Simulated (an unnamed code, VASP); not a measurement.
## AlSi2N: VASP beside the unnamed code

```
CELL_PARAMETERS angstrom
4.54474 0.00000 0.00000
-2.27237 3.93586 0.00000
0.00000 0.00000 3.47182
ATOMIC_POSITIONS crystal
Al 0.00000 0.00000 0.50000
Si 0.33333 0.66667 0.00000
Si 0.66667 0.33333 0.00000
N 0.00000 0.00000 0.00000
```

Alike in both runs: functional PBE; k mesh 6 × 6 × 4; occupations gaussian, width 0.2 eV; no spin polarisation.

The unnamed code relaxed the structure, and its values are those at the end. VASP's run is a single point on that final structure, the one shown.

|  | VASP | unnamed code |
| --- | --- | --- |
| version | VASP 6.6.1 | unnamed code |
| potentials or method | VASP PAW PBE potentials, release 64 (Al, Si, N) | scalar-relativistic, plane waves, PAW |
| plane-wave cutoff (eV) | 600 | 420 |
| valence electrons in the cell | 16 | 16 |

The unnamed code gave:

```
gap on the k mesh at the Fermi level (eV) : none
pressure (GPa)                            : 0.0
```

Q: Estimate VASP's values.

A: gap on the k mesh at the Fermi level (eV): none; pressure (GPa): -0.1.

A gap of «none» marks a metal or a gap that the smearing closes. With one functional, cell and mesh, what is left measures potentials, basis and numerics.

The k mesh is coarse, so the values compare programs but aren't converged.

Time and hardware:

|  | VASP | unnamed code |
| --- | --- | --- |
| wall time | not given | 57 s |
| run on | 1 core | 1 thread |
| processor | Intel Xeon 8259CL | Intel Xeon at 2.5 GHz (Skylake/Cascade Lake) |
| launch command | `mpirun -np 1 vasp_std > vasp.out` | `dft run input.yaml --threads 1 --pin off --max-ram 2560MiB --backend cpu --events-out ev --progress --plain --runs-dir out` |

Each run was timed once on a shared host, so it is rough. The unnamed code's time covers its whole relaxation, of 13 steps. The unnamed code was a development build. These times show the scale of the cost.
